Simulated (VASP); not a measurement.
# Si5PdW in VASP: a series of runs

Si5PdW is run at these levels: PBE; tasks: single point.

Program: VASP 6.6.1. These are calculated values, not measurements. Logs are shortened: lines on timing, memory, paths and dates and some standing lists are left out, and cuts for length are marked.

## 1. The cell of the first run

It takes space group P6/mmm (No. 191, hexagonal). The conventional cell has a = 5.001 Å, b = 5.001 Å, c = 9.415 Å, α = 90.00°, β = 90.00°, γ = 120.00°. Within 3.3 Å of Si (site symmetry mmm) lie 4 Si at 2.50 Å and 2 W at 2.50 Å. Within 3.0 Å of Si (site symmetry 6mm) lie 1 Pd at 2.25 Å and 1 W at 2.46 Å. Within 3.0 Å of Pd (site symmetry 6/mmm) lie 2 Si at 2.25 Å. W (site symmetry 6/mmm) has 8 Si at 2.46 to 2.50 Å within 3.2 Å.

The cell was generated, and may not be a known phase.

## 2. Single point, PBE

Input file INCAR:

```
PREC = Accurate
ENCUT = 500
EDIFF = 1E-6
ISMEAR = 0
SIGMA = 0.2
LREAL = F
LASPH = T
NELM = 120
ALGO = Normal
ISIF = 2
LWAVE = F
LCHARG = T
GGA = PE
LELF = T
LVHAR = T
NBANDS = 31
GGA_COMPAT = F
```

Input file KPOINTS:

```
Automatic mesh
0
Gamma
  4 4 2
```

Input file POSCAR:

```
Si5PdW
1.0
    5.0013477319      0.0000000000      0.0000000000
   -2.5006738659      4.3312941889      0.0000000000
    0.0000000000      0.0000000000      9.4148326686
Si Pd W
5 1 1
Direct
    0.5000000000      0.0000000000      0.0000000000
    0.0000000000      0.5000000000      0.0000000000
    0.5000000000      0.5000000000      0.0000000000
    0.0000000000      0.0000000000      0.7387282728
    0.0000000000      0.0000000000      0.2612717272
    0.0000000000      0.0000000000      0.5000000000
    0.0000000000      0.0000000000      0.0000000000
```

Potentials or basis: VASP PAW PBE potentials, release 64 (Si, Pd, W_sv).

Run with:

```
$ cat potpaw_PBE.64/Si/POTCAR potpaw_PBE.64/Pd/POTCAR potpaw_PBE.64/W_sv/POTCAR > POTCAR
$ mpirun -np 1 vasp_std > vasp.out
```

OUTCAR:

```text
PREC = Accurate
   ENCUT = 500
   EDIFF = 1E-6
   ISMEAR = 0
   LREAL = F
   LASPH = T
   NELM = 120
   ISIF = 2
   GGA = PE

 ion  position               nearest neighbor table
   1  0.500  0.000  0.000-   3 2.50   3 2.50   2 2.50   2 2.50   7 2.50   7 2.50
   2  0.000  0.500  0.000-   7 2.50   7 2.50   1 2.50   1 2.50   3 2.50   3 2.50
   3  0.500  0.500  0.000-   1 2.50   1 2.50   7 2.50   7 2.50   2 2.50   2 2.50
   4  0.000  0.000  0.739-   6 2.25   7 2.46
   5  0.000  0.000  0.261-   6 2.25   7 2.46
   6  0.000  0.000  0.500-   4 2.25   5 2.25
   7  0.000  0.000  0.000-   4 2.46   5 2.46   2 2.50   2 2.50   3 2.50   3 2.50   1 2.50   1 2.50

  LATTYP: Found a hexagonal cell.
 ALAT       =     5.0013477319
 C/A-ratio  =     1.8824591237

  Lattice vectors:

 A1 = (   5.0013477319,   0.0000000000,   0.0000000000)
 A2 = (  -2.5006738659,   4.3312941889,   0.0000000000)
 A3 = (   0.0000000000,   0.0000000000,   9.4148326686)

Analysis of symmetry for initial positions (statically):
=====================================================================
 Subroutine PRICEL returns:
 Original cell was already a primitive cell.

 Routine SETGRP: Setting up the symmetry group for a
 hexagonal supercell.

 Subroutine GETGRP returns: Found 24 space group operations
 (whereof 24 operations were pure point group operations)
 out of a pool of 24 trial point group operations.

The static configuration has the point symmetry D_6h.

Analysis of symmetry for dynamics (positions and initial velocities):
=====================================================================
 Subroutine PRICEL returns:
 Original cell was already a primitive cell.

 Routine SETGRP: Setting up the symmetry group for a
 hexagonal supercell.

 Subroutine GETGRP returns: Found 24 space group operations
 (whereof 24 operations were pure point group operations)
 out of a pool of 24 trial point group operations.

The dynamic configuration has the point symmetry D_6h.

 Subroutine INISYM returns: Found 24 space group operations
 (whereof 24 operations are pure point group operations),
 and found     1 'primitive' translations

----------------------------------------------------------------------------------------

                                     Primitive cell

  volume of cell :     203.9470

  direct lattice vectors                    reciprocal lattice vectors
     5.001347732  0.000000000  0.000000000     0.199946105  0.115438938  0.000000000
    -2.500673866  4.331294189  0.000000000     0.000000000  0.230877875  0.000000000
     0.000000000  0.000000000  9.414832669     0.000000000  0.000000000  0.106215377

  length of vectors
     5.001347732  5.001347732  9.414832669     0.230877875  0.230877875  0.106215377

  position of ions in fractional coordinates (direct lattice)
     0.500000000  0.000000000  0.000000000
     0.000000000  0.500000000  0.000000000
     0.500000000  0.500000000  0.000000000
     0.000000000  0.000000000  0.738728273
     0.000000000  0.000000000  0.261271727
     0.000000000  0.000000000  0.500000000
     0.000000000  0.000000000  0.000000000

  ion indices of the primitive-cell ions
   primitive index   ion index
                 1           1
                 2           2
                 3           3
                 4           4
                 5           5
                 6           6
                 7           7

----------------------------------------------------------------------------------------

 KPOINTS: Automatic mesh

Automatic generation of k-mesh.
 Grid dimensions read from file:
 generate k-points for:    4    4    2

 Generating k-lattice:

  Cartesian coordinates                     Fractional coordinates (reciprocal lattice)
     0.049986526  0.028859734  0.000000000     0.250000000  0.000000000  0.000000000
     0.000000000  0.057719469  0.000000000     0.000000000  0.250000000  0.000000000
     0.000000000  0.000000000  0.053107688     0.000000000  0.000000000  0.500000000

  Length of vectors
     0.057719469  0.057719469  0.053107688

  Shift w.r.t. Gamma in fractional coordinates (k-lattice)
     0.000000000  0.000000000  0.000000000

 Subroutine IBZKPT returns following result:
 ===========================================

 Found      8 irreducible k-points:

 Following reciprocal coordinates:
            Coordinates               Weight
  0.000000  0.000000  0.000000      1.000000
  0.250000  0.000000  0.000000      6.000000
  0.500000  0.000000  0.000000      3.000000
  0.250000  0.250000  0.000000      6.000000
  0.000000  0.000000  0.500000      1.000000
  0.250000  0.000000  0.500000      6.000000
  0.500000  0.000000  0.500000      3.000000
  0.250000  0.250000  0.500000      6.000000
   k-points           NKPTS =      8   k-points in BZ     NKDIM =      8   number of bands    NBANDS=     31
   number of dos      NEDOS =    301   number of ions     NIONS =      7
   total plane-waves  NPLWV =  90720
   dimension x,y,z NGX =    36 NGY =   36 NGZ =   70
   dimension x,y,z NGXF=    72 NGYF=   72 NGZF=  140
   ions per type =               5   1   1
   NGX,Y,Z   is equivalent  to a cutoff of  11.97, 11.97, 12.36 a.u.
   NGXF,Y,Z  is equivalent  to a cutoff of  23.93, 23.93, 24.72 a.u.
 SYSTEM =  unknown system
   PREC   = accura    normal or accurate (medium, high low for compatibility)
   ISTART =      0    job   : 0-new  1-cont  2-samecut
   ICHARG =      2    charge: 1-file 2-atom 10-const
   ISPIN  =      1    spin polarized calculation?
   LNONCOLLINEAR =      F non collinear calculations
   LSORBIT =      F    spin-orbit coupling
   LASPH  =      T    aspherical Exc in radial PAW
   ENCUT  =  500.0 eV  36.75 Ry    6.06 a.u.   9.12  9.12 17.17*2*pi/ulx,y,z
   NELM   =    120;   NELMIN=  2; NELMDL= -5     # of ELM steps
   EDIFF  = 0.1E-05   stopping-criterion for ELM
   LREAL  =      F    real-space projection
   EDIFFG = 0.1E-04   stopping-criterion for IOM
   NSW    =      0    number of steps for IOM
   IBRION =     -1    ionic relax: 0-MD 1-quasi-New 2-CG
   NFREE  =      0    steps in history (QN), initial steepest desc. (CG)
   ISIF   =      2    stress and relaxation
   ISYM   =      2    0-nonsym 1-usesym 2-fastsym
   POTIM  = 0.5000    time-step for ionic-motion
   TEBEG  =    0.0;   TEEND  =   0.0 temperature during run
   PSTRESS=    0.0 pullay stress
   NELECT =      44.0000    total number of electrons
   NUPDOWN=      -1.0000    fix difference up-down
   EMIN   =  10.00;   EMAX   =-10.00  energy-range for DOS
   EFERMI =   0.00;   METHOD = LEGACY
   ISMEAR =     0;   SIGMA  =   0.20  broadening in eV -4-tet -1-fermi 0-gaus
   EFERMI_NEDOS =   21; number of points for ismear=-14 and -15
   IALGO  =     38    algorithm
   IMIX   =      4    mixing-type and parameters
     AMIX     =   0.40;   BMIX     =  1.00
     AMIX_MAG =   1.60;   BMIX_MAG =  1.00
  volume/ion in A,a.u.               =      29.14       196.61
  Fermi-wavevector in a.u.,A,eV,Ry     =   0.981868  1.855462 13.116908  0.964066
  Thomas-Fermi vector in A             =   2.112908
   LORBIT       =      0    0 simple, 1 ext, 2 COOP (PROOUT), +10 PAW based schemes
   GGA     = PE    functional components
   LHFCALC =     F    Hartree Fock is set to
   AEXX    =    0.0000 exact exchange contribution
   IVDW    =     0    specifies the selected vdW correction
   LEPSILON=     F    determine dielectric tensor
   LRPA    =     F    only Hartree local field effects (RPA)
 non-spin polarized calculation
 Gauss-broadening in eV      SIGMA  =   0.20
  energy-cutoff  :      500.00
  volume of cell :      203.95
 maximum number of plane-waves:      5204
   NGX = 19   NGY = 19   NGZ = 35

 number of electron      43.9999992 magnetization

 Free energy of the ion-electron system (eV)
  ---------------------------------------------------
  ext. energy  EPLUGINS =         0.00000000
  ---------------------------------------------------
  free energy    TOTEN  =       -39.52421747 eV

  energy without entropy =      -39.41254571  energy(sigma->0) =      -39.46838159

 E-fermi :   3.1981     XC(G=0):  -7.9622

 val. band max:        3.1270232692   @ k =   0.5000   0.0000   0.5000
 cond. band min:       3.2036841219   @ k =   0.2500   0.2500   0.0000
 fundamental gap:      0.0766608527
 Fermi energy:         3.1980950361

 k-point     1 :       0.0000    0.0000    0.0000
  band No.  band energies     occupation
      1     -70.9673      2.00000
      2     -35.3304      2.00000
      3     -35.3304      2.00000
      4     -35.2829      2.00000
      5      -9.4287      2.00000
      6      -4.9276      2.00000
[... 23 lines left out ...]
     30       5.9388      0.00000
     31       5.9885      0.00000

 k-point     2 :       0.2500    0.0000    0.0000
  band No.  band energies     occupation
      1     -70.9672      2.00000
      2     -35.3327      2.00000
      3     -35.3311      2.00000
      4     -35.2829      2.00000
      5      -8.8861      2.00000
      6      -5.4416      2.00000
[... 23 lines left out ...]
     30       5.9709      0.00000
     31       6.1520      0.00000

 k-point     3 :       0.5000    0.0000    0.0000
  band No.  band energies     occupation
      1     -70.9672      2.00000
      2     -35.3349      2.00000
      3     -35.3318      2.00000
      4     -35.2828      2.00000
      5      -7.5027      2.00000
      6      -7.2891      2.00000
[... 23 lines left out ...]
     30       6.0952      0.00000
     31       6.6682      0.00000

 k-point     4 :       0.2500    0.2500    0.0000
  band No.  band energies     occupation
      1     -70.9672      2.00000
      2     -35.3341      2.00000
      3     -35.3326      2.00000
      4     -35.2828      2.00000
      5      -7.8795      2.00000
      6      -6.4365      2.00000
[... 23 lines left out ...]
     30       6.0341      0.00000
     31       6.6170      0.00000

 k-point     5 :       0.0000    0.0000    0.5000
  band No.  band energies     occupation
      1     -70.9673      2.00000
      2     -35.3305      2.00000
      3     -35.3305      2.00000
      4     -35.2829      2.00000
      5      -9.4265      2.00000
      6      -4.8711      2.00000
[... 23 lines left out ...]
     30       5.4837      0.00000
     31       5.4837      0.00000

 k-point     6 :       0.2500    0.0000    0.5000
  band No.  band energies     occupation
      1     -70.9672      2.00000
      2     -35.3327      2.00000
      3     -35.3311      2.00000
      4     -35.2829      2.00000
      5      -8.8836      2.00000
      6      -5.4255      2.00000
[... 23 lines left out ...]
     30       5.5056      0.00000
     31       6.9717      0.00000

 k-point     7 :       0.5000    0.0000    0.5000
  band No.  band energies     occupation
      1     -70.9672      2.00000
      2     -35.3349      2.00000
      3     -35.3318      2.00000
      4     -35.2828      2.00000
      5      -7.5028      2.00000
      6      -7.2790      2.00000
[... 23 lines left out ...]
     30       6.1363      0.00000
     31       6.5242      0.00000

 k-point     8 :       0.2500    0.2500    0.5000
  band No.  band energies     occupation
      1     -70.9672      2.00000
      2     -35.3341      2.00000
      3     -35.3326      2.00000
      4     -35.2828      2.00000
      5      -7.8764      2.00000
      6      -6.4366      2.00000
[... 23 lines left out ...]
     30       5.8283      0.00000
     31       6.8712      0.00000

------------------------ aborting loop because EDIFF is reached ----------------------------------------

  FORCE on cell =-STRESS in cart. coord.  units (eV):
  Direction    XX          YY          ZZ          XY          YZ          ZX
  --------------------------------------------------------------------------------------
  -------------------------------------------------------------------------------------
  Total        0.3836547      0.3836547      0.2703788      0.0000000      0.0000000     -0.0000000
  in kB        3.0139341      3.0139341      2.1240556      0.0000000      0.0000000     -0.0000000
  external PRESSURE =       2.7173079 kB  Pullay stress =       0.0000000 kB

 VOLUME and BASIS-vectors are now :
 -----------------------------------------------------------------------------
  energy-cutoff  :      500.00
  volume of cell :      203.95
      direct lattice vectors                 reciprocal lattice vectors
     5.001347732  0.000000000  0.000000000     0.199946105  0.115438938  0.000000000
    -2.500673866  4.331294189  0.000000000     0.000000000  0.230877875  0.000000000
     0.000000000  0.000000000  9.414832669     0.000000000  0.000000000  0.106215377

 POSITION                                       TOTAL-FORCE (eV/Angst)
 -----------------------------------------------------------------------------------
      2.50067      0.00000      0.00000         0.000000      0.000000      0.000000
     -1.25034      2.16565      0.00000         0.000000      0.000000      0.000000
      1.25034      2.16565      0.00000         0.000000      0.000000      0.000000
      0.00000      0.00000      6.95500        -0.000000      0.000000      0.028636
      0.00000      0.00000      2.45983        -0.000000     -0.000000     -0.028636
      0.00000      0.00000      4.70742         0.000000      0.000000      0.000000
      0.00000      0.00000      0.00000         0.000000      0.000000      0.000000
 -----------------------------------------------------------------------------------
    total drift:                               -0.000000     -0.000000     -0.000000

  FREE ENERGIE OF THE ION-ELECTRON SYSTEM (eV)
  ---------------------------------------------------
  free  energy   TOTEN  =       -39.5242174686 eV

  energy  without entropy=      -39.4125457106  energy(sigma->0) =      -39.46838159
```

Run time: 2.4 min. Hardware: 1 thread of Intel Xeon 8481C, shared host; peak memory 0.3 GiB.

What came out:

```
Free energy            : -39.5242 eV
Pressure               : 0.3 GPa
Largest force          : 0.029 eV/Å
Band gap on the k mesh : zero (bands 22 and 23 overlap by 0.27 eV)
```

Forces on the atoms (eV/Å):
```
Si   0.000  0.000  0.000
Si   0.000  0.000  0.000
Si   0.000  0.000  0.000
Si   0.000  0.000  0.029
Si   0.000  0.000 -0.029
Pd   0.000  0.000  0.000
W    0.000  0.000  0.000
```

Stress tensor (GPa, compression positive):
```
0.30 0.00 0.00
0.00 0.30 0.00
0.00 0.00 0.21
```

Caveat: the k points lie up to 0.36 Å⁻¹ apart; spin-orbit coupling is left out, which moves the levels of the heavy elements.

## 3. Single point, PBE

This run uses another cell than the first one, of 15.82 Å³/atom.

Input file INCAR:

```
ALGO     = Normal         # electronic algorithm
EDIFF    = 1E-6           # SCF threshold, eV
ENCUT    = 500            # plane-wave cutoff, eV
GGA      = PE             # functional
GGA_COMPAT= False        
ISIF     = 2              # what is computed and relaxed
ISMEAR   = 0              # smearing method
LASPH    = True           # aspherical terms in the spheres
LCHARG   = False          # write CHGCAR
LREAL    = False          # projectors in reciprocal space
LWAVE    = False          # write WAVECAR
NBANDS   = 31             # bands
NELM     = 120            # most SCF steps
PREC     = Accurate       # precision mode
SIGMA    = 0.2            # smearing width, eV
```

Input file KPOINTS:

```
k-points
0
Gamma
  3 3 4
```

Input file POSCAR:

```
Si5PdW
1.0
    5.0214735399      0.0000000025      0.0000000000
   -2.5107367721      4.3487236488      0.0000000000
    0.0000000000      0.0000000000      5.0700847699
Si Pd W
5 1 1
Direct
    0.3333333333      0.6666666667      0.9999530938
    0.6666666667      0.3333333333      0.0000469062
    0.5000000000      0.0000000000      0.5000000000
    0.0000000000      0.5000000000      0.5000000000
    0.5000000000      0.5000000000      0.5000000000
    0.0000000000      0.0000000000      0.5000000000
    0.0000000000      0.0000000000      0.0000000000
```

Potentials or basis: VASP PAW PBE potentials, release 64 (Si, Pd, W_sv).

Run with:

```
$ cat potpaw_PBE.64/Si/POTCAR potpaw_PBE.64/Pd/POTCAR potpaw_PBE.64/W_sv/POTCAR > POTCAR
$ mpirun -np 1 vasp_std > vasp.out
```

It took 61 s on 1 thread of Intel Xeon (Emerald Rapids), shared host; peak memory 0.25 GiB.

It converged, with:

* Free energy: -40.4003 eV
* Pressure: 0.1 GPa
* Band gap on the k mesh: zero (bands 22 and 23 overlap by 0.72 eV)

Stress tensor (GPa, compression positive):
```
0.01 0.00 0.00
0.00 0.01 0.00
0.00 0.00 0.36
```

Levels at points of the mesh, in eV from the Fermi level:
```
           k point  band 17  band 18  band 19  band 20  band 21  band 22  band 23  band 24  band 25  band 26
(0.00, 0.00, 0.00)    -3.50    -2.13    -1.25    -0.57    -0.57    -0.21     0.63     0.63     0.67     0.67
(0.00, 0.00, 0.50)    -4.25    -2.16    -1.55    -1.55    -0.32     0.49     0.49     0.55     0.55     0.62
```

Caveat: the k points lie up to 0.48 Å⁻¹ apart, too coarse for converged energies and pressures of a metal; spin-orbit coupling is left out, which moves the levels of the heavy elements.

The gap in the log of VASP goes by the Fermi energy; the results here count the filled bands.